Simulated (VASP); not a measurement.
Here is a VASP 6.6.1 calculation.

File INCAR:

```
PREC     = Accurate       # precision mode
ENCUT    = 520            # plane-wave cutoff, eV
EDIFF    = 1E-7           # SCF threshold, eV
ISMEAR   = 0              # smearing method
SIGMA    = 0.1            # smearing width, eV
LREAL    = F              # projectors in reciprocal space
LASPH    = T              # aspherical terms in the spheres
NELM     = 100            # most SCF steps
ALGO     = Normal         # electronic algorithm
ISIF     = 2              # what is computed and relaxed
LWAVE    = F              # write WAVECAR
LCHARG   = F              # write CHGCAR
GGA      = PE             # functional
NBANDS   = 27             # bands
```

File KPOINTS:

```
Automatic mesh
0
Gamma
  12 12 12
```

POSCAR

```
Na2ZrO2
1.0
    1.6038022128      0.9259556393      8.9037659754
   -1.6038022128      0.9259556393      8.9037659754
    0.0000000000     -1.8519112786      8.9037659754
Na Zr O
2 1 2
Direct
    0.7253765783      0.7253765783      0.7253765783
    0.2746234217      0.2746234217      0.2746234217
    0.5000000000      0.5000000000      0.5000000000
    0.1201679533      0.1201679533      0.1201679533
    0.8798320467      0.8798320467      0.8798320467
```

Potentials or basis: VASP PAW PBE potentials, release 64 (Na_pv, Zr_sv, O).

Launch:

```sh
$ cat potpaw_PBE.64/Na_pv/POTCAR potpaw_PBE.64/Zr_sv/POTCAR potpaw_PBE.64/O/POTCAR > POTCAR
$ mpirun -np 1 vasp_std > vasp.out
```

(1) Estimate the pressure.

(2) What does it give for the band gap on the k mesh?

(3) What does it give for the largest force?

## Answers

(1) 0.1 GPa.

(2) zero (bands 19 and 20 overlap by 1.75 eV).

(3) 0.025 eV/Å.

Time and hardware: the PBE single point behind this (5 atoms in its input) needed 22 min of wall time on one MPI rank of Intel Xeon 6975P-C (Granite Rapids). The host was shared with other jobs, which can slow a run.
